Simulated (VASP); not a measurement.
A run of VASP 6.6.1 is set up as follows.

Contents of INCAR:

```
  PREC = Accurate
  ENCUT = 520
  EDIFF = 1E-6
  ISMEAR = 1
  SIGMA = 0.1
  LREAL = False
  LASPH = True
  NELM = 120
  ALGO = Normal
  ISIF = 2
  LWAVE = False
  LCHARG = False
  LDIPOL = True
  IDIPOL = 3
  DIPOL = 0.5 0.5 0.437
  GGA = PS
  IVDW = 12
  NBANDS = 30
  GGA_COMPAT = False
  NELMDL = -8
```

KPOINTS

```
Automatic mesh
0
Gamma
  15 15 1
```

POSCAR

```
Cu
1.0
    2.4585559957      0.0000000000      0.0000000000
   -1.2292779978      2.1291719489      0.0000000000
    0.0000000000      0.0000000000     22.9796200050
Cu
4
Direct
    0.0000000000      0.0000000000      0.3046177438
    0.6666666667      0.3333333333      0.3931826931
    0.3333333333      0.6666666667      0.4820020538
    1.0000000000      1.0000000000      0.5700485760
```

Potentials or basis: VASP PAW PBE potentials, release 64 (Cu).

Run with:

```console
$ cat potpaw_PBE.64/Cu/POTCAR > POTCAR
$ mpirun -np 1 vasp_std > vasp.out
```

(1) Estimate the largest force.

(2) Estimate the dispersion energy per atom.

(3) What does it give for the band gap on the k mesh?

Results:

(1) 0.134 eV/Å.

(2) -0.398 eV.

(3) zero (bands 22 and 23 overlap by 5.72 eV).

Caveat: the PAW data sets were made with another functional, which shifts forces and pressure a little.

Run time: the PBEsol+D3(BJ) single point behind this (4 atoms in its input) took 3.3 min of wall time on one MPI rank of Intel Xeon (Emerald Rapids). The host was shared with other jobs, which can slow a run.
